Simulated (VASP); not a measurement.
# Ga (Cmcm) in VASP: a series of runs, part 2 of 2

VASP 6.6.1. The steps go on from the part before.

## 5. Single point, LDA (19.43 Å³/atom)

This run uses another cell than the first one, of 19.43 Å³/atom.

Input file INCAR:

```
PREC = Accurate ; ENCUT = 520
EDIFF = 1E-7 ; ISMEAR = -1
SIGMA = 0.08 ; LREAL = False
LASPH = True ; NELM = 100
ALGO = Normal ; ISIF = 2
LWAVE = False ; LCHARG = False
GGA = CA ; NBANDS = 20
```

Input file KPOINTS:

```
Automatic mesh
0
Gamma
  12 12 10
```

Input file POSCAR:

```
Ga
1.0
    1.4690811355     -4.1184929765      0.0000000000
    1.4690811355      4.1184929765      0.0000000000
    0.0000000000      0.0000000000      3.2117153101
Ga
2
Direct
    0.8670000000      0.1330000000      0.2500000000
    0.1330000000      0.8670000000      0.7500000000
```

Potentials or basis: VASP PAW LDA potentials, release 64 (Ga_d).

Launch:

```
cat potpaw_LDA.64/Ga_d/POTCAR > POTCAR
mpirun -np 1 vasp_std > vasp.out
```

OUTCAR:

```text
PREC = Accurate
   ENCUT = 520
   EDIFF = 1E-7
   ISMEAR = -1
   LREAL = False
   LASPH = True
   NELM = 100
   ISIF = 2
   GGA = CA

 ion  position               nearest neighbor table
   1  0.867  0.133  0.250-   2 2.72   2 2.72   2 2.91   2 2.91   2 2.91   2 2.91
   2  0.133  0.867  0.750-   1 2.72   1 2.72   1 2.91   1 2.91   1 2.91   1 2.91

  LATTYP: Found a base centered orthorhombic cell.
 ALAT       =     2.9381622710
 B/A-ratio  =     2.8034482759
 C/A-ratio  =     1.0931034483

  Lattice vectors:

 A1 = (   1.4690811355,  -4.1184929765,   0.0000000000)
 A2 = (   1.4690811355,   4.1184929765,   0.0000000000)
 A3 = (   0.0000000000,   0.0000000000,   3.2117153101)

Analysis of symmetry for initial positions (statically):
=====================================================================
 Subroutine PRICEL returns:
 Original cell was already a primitive cell.

 Routine SETGRP: Setting up the symmetry group for a
 base centered orthorhombic supercell.

 Subroutine GETGRP returns: Found  8 space group operations
 (whereof  4 operations were pure point group operations)
 out of a pool of  8 trial point group operations.

The static configuration has the point symmetry C_2h.
 The point group associated with its full space group is D_2h.

Analysis of symmetry for dynamics (positions and initial velocities):
=====================================================================
 Subroutine PRICEL returns:
 Original cell was already a primitive cell.

 Routine SETGRP: Setting up the symmetry group for a
 base centered orthorhombic supercell.

 Subroutine GETGRP returns: Found  8 space group operations
 (whereof  4 operations were pure point group operations)
 out of a pool of  8 trial point group operations.

The dynamic configuration has the point symmetry C_2h.
 The point group associated with its full space group is D_2h.

[... 112 lines left out ...]
   EFERMI =   0.00;   METHOD = LEGACY
   ISMEAR =    -1;   SIGMA  =   0.08  broadening in eV -4-tet -1-fermi 0-gaus
   EFERMI_NEDOS =   21; number of points for ismear=-14 and -15
   IALGO  =     38    algorithm
   IMIX   =      4    mixing-type and parameters
     AMIX     =   0.40;   BMIX     =  1.00
     AMIX_MAG =   1.60;   BMIX_MAG =  1.00
  volume/ion in A,a.u.               =      19.43       131.13
  Fermi-wavevector in a.u.,A,eV,Ry     =   1.431800  2.705709 27.892624  2.050050
  Thomas-Fermi vector in A             =   2.551497
   LORBIT       =      0    0 simple, 1 ext, 2 COOP (PROOUT), +10 PAW based schemes
   GGA     = CA    functional components
   LHFCALC =     F    Hartree Fock is set to
   AEXX    =    0.0000 exact exchange contribution
   IVDW    =     0    specifies the selected vdW correction
   LEPSILON=     F    determine dielectric tensor
   LRPA    =     F    only Hartree local field effects (RPA)
 non-spin polarized calculation
  energy-cutoff  :      520.00
  volume of cell :       38.86
 maximum number of plane-waves:      1072
 NGX is ok and might be reduce to    36

 number of electron      26.0000009 magnetization

 Free energy of the ion-electron system (eV)
  ---------------------------------------------------
  ext. energy  EPLUGINS =         0.00000000
  ---------------------------------------------------
  free energy    TOTEN  =        -7.06655817 eV

  energy without entropy =       -7.04859672  energy(sigma->0) =       -7.05757745

 E-fermi :   5.0213     XC(G=0): -11.1328

 val. band max:        4.9963009223   @ k =   0.5000   0.0833   0.4000
 cond. band min:       5.0387335057   @ k =   0.3333   0.0833   0.2000
 fundamental gap:      0.0424325834
 Fermi energy:         5.0213037370

 k-point     1 :       0.0000    0.0000    0.0000
  band No.  band energies     occupation
      1     -10.1826      2.00000
      2     -10.1659      2.00000
      3     -10.1021      2.00000
      4     -10.0839      2.00000
      5      -9.9152      2.00000
      6      -9.9025      2.00000
[... 541 lines left out ...]
     19      15.3176      0.00000
     20      17.3863      0.00000

 [... further k-points ...]

------------------------ aborting loop because EDIFF is reached ----------------------------------------

  FORCE on cell =-STRESS in cart. coord.  units (eV):
  Direction    XX          YY          ZZ          XY          YZ          ZX
  --------------------------------------------------------------------------------------
  -------------------------------------------------------------------------------------
  Total       -1.6988623     -1.0991818     -1.0306638      0.0000000      0.0000000      0.0000000
  in kB      -70.0353981    -45.3136395    -42.4889959      0.0000000      0.0000000      0.0000000
  external PRESSURE =     -52.6126778 kB  Pullay stress =       0.0000000 kB

 VOLUME and BASIS-vectors are now :
 -----------------------------------------------------------------------------
  energy-cutoff  :      520.00
  volume of cell :       38.86
      direct lattice vectors                 reciprocal lattice vectors
     1.469081135 -4.118492976  0.000000000     0.340348799 -0.121403631  0.000000000
     1.469081135  4.118492976  0.000000000     0.340348799  0.121403631  0.000000000
     0.000000000  0.000000000  3.211715310     0.000000000  0.000000000  0.311360100

 POSITION                                       TOTAL-FORCE (eV/Angst)
 -----------------------------------------------------------------------------------
      1.46908     -3.02297      0.80293         0.000000      0.159649     -0.000000
      1.46908      3.02297      2.40879         0.000000     -0.159649      0.000000
 -----------------------------------------------------------------------------------
    total drift:                                0.000000     -0.000000     -0.000000

  FREE ENERGIE OF THE ION-ELECTRON SYSTEM (eV)
  ---------------------------------------------------
  free  energy   TOTEN  =        -7.0665581735 eV

  energy  without entropy=       -7.0485967180  energy(sigma->0) =       -7.05757745
```

OSZICAR:

```text
N       E                     dE             d eps       ncg     rms          rms(c)
DAV:   1     0.132414113656E+03    0.13241E+03   -0.13257E+04 10680   0.243E+03
DAV:   2     0.474718299200E+01   -0.12767E+03   -0.12467E+03 10668   0.386E+02
DAV:   3    -0.695116904649E+01   -0.11698E+02   -0.11635E+02 11732   0.958E+01
DAV:   4    -0.713392542034E+01   -0.18276E+00   -0.18256E+00 11728   0.132E+01
DAV:   5    -0.713698979148E+01   -0.30644E-02   -0.30642E-02 11804   0.170E+00    0.132E+00
DAV:   6    -0.708109084504E+01    0.55899E-01   -0.96083E-02 14044   0.492E+00    0.659E-01
DAV:   7    -0.706797282556E+01    0.13118E-01   -0.16925E-02 14700   0.165E+00    0.183E-01
DAV:   8    -0.706655199733E+01    0.14208E-02   -0.23061E-03 11508   0.656E-01    0.165E-02
DAV:   9    -0.706655869297E+01   -0.66956E-05   -0.81790E-05 12012   0.958E-02    0.561E-03
DAV:  10    -0.706655818557E+01    0.50740E-06   -0.59022E-06 12008   0.306E-02    0.121E-03
DAV:  11    -0.706655817347E+01    0.12099E-07   -0.39339E-07 10640   0.743E-03
   1 F= -.70665582E+01 E0= -.70575774E+01  d E =-.179615E-01
```

Run time: 2.4 min. Hardware: 1 thread of Intel Xeon Platinum 8259CL at 2.50GHz (Skylake/Cascade Lake), shared host; peak memory 0.27 GiB.

What came out:

* Free energy: -7.0666 eV
* Pressure: -5.3 GPa
* Largest force: 0.160 eV/Å
* Band gap on the k mesh: zero (bands 13 and 14 overlap by 8.98 eV)

Forces in eV/Å, atoms in the order of the input:
```
Ga   0.000  0.160  0.000
Ga   0.000 -0.160  0.000
```

Levels at points of the mesh, in eV from the Fermi level:
```tsv
k point	band 9	band 10	band 11	band 12	band 13	band 14	band 15	band 16	band 17	band 18
(0.00, 0.00, 0.00)	-14.88	-14.74	-10.94	-2.13	-1.75	2.81	6.56	7.54	8.45	10.15
(0.50, 0.00, 0.00)	-14.79	-14.79	-6.63	-5.23	-1.64	-0.49	6.19	6.43	8.58	8.98
(0.50, 0.50, 0.00)	-14.84	-14.80	-8.98	-8.36	4.96	5.59	5.66	6.73	6.87	9.26
(0.00, 0.00, 0.50)	-14.81	-14.81	-7.24	-7.24	1.84	1.84	2.38	2.38	9.88	9.88
(0.50, 0.00, 0.50)	-14.78	-14.78	-3.10	-3.10	-1.54	-1.54	1.83	1.83	4.20	4.20
(0.50, 0.50, 0.50)	-14.86	-14.86	-5.57	-5.57	-4.01	-4.01	9.21	9.21	10.96	10.96
```

Caveat: the cell stands under tension.

## 6. The runs side by side

| cell | gap on the mesh (eV) | pressure (GPa) | largest force (eV/Å) |
| --- | --- | --- | --- |
| a = 4.228, b = 4.228, c = 3.105 Å, angles 90.0, 90.0, 140.7°, 2 atoms | none | -0.4 | 0.21 |
| a = 4.287, b = 4.287, c = 3.149 Å, angles 90.0, 90.0, 140.7°, 2 atoms | none | -2.9 | 0.19 |
| a = 4.330, b = 4.330, c = 3.181 Å, angles 90.0, 90.0, 140.7°, 2 atoms | none | -4.2 | 0.18 |
| a = 4.373, b = 4.373, c = 3.212 Å, angles 90.0, 90.0, 140.7°, 2 atoms | none | -5.3 | 0.16 |

Alike in all rows: task single point; level LDA; potentials or basis VASP PAW LDA potentials, release 64 (Ga_d); no spin polarisation; k mesh 12 × 12 × 10; cutoff (eV) 520; smearing fermi-dirac 0.08 eV.

Caveats: the cell stands under tension (at least some runs).

Total energies depend on the potentials used, so only differences within one code and one set of settings carry meaning.

The gap in the log of VASP goes by the Fermi energy; the results here count the filled bands.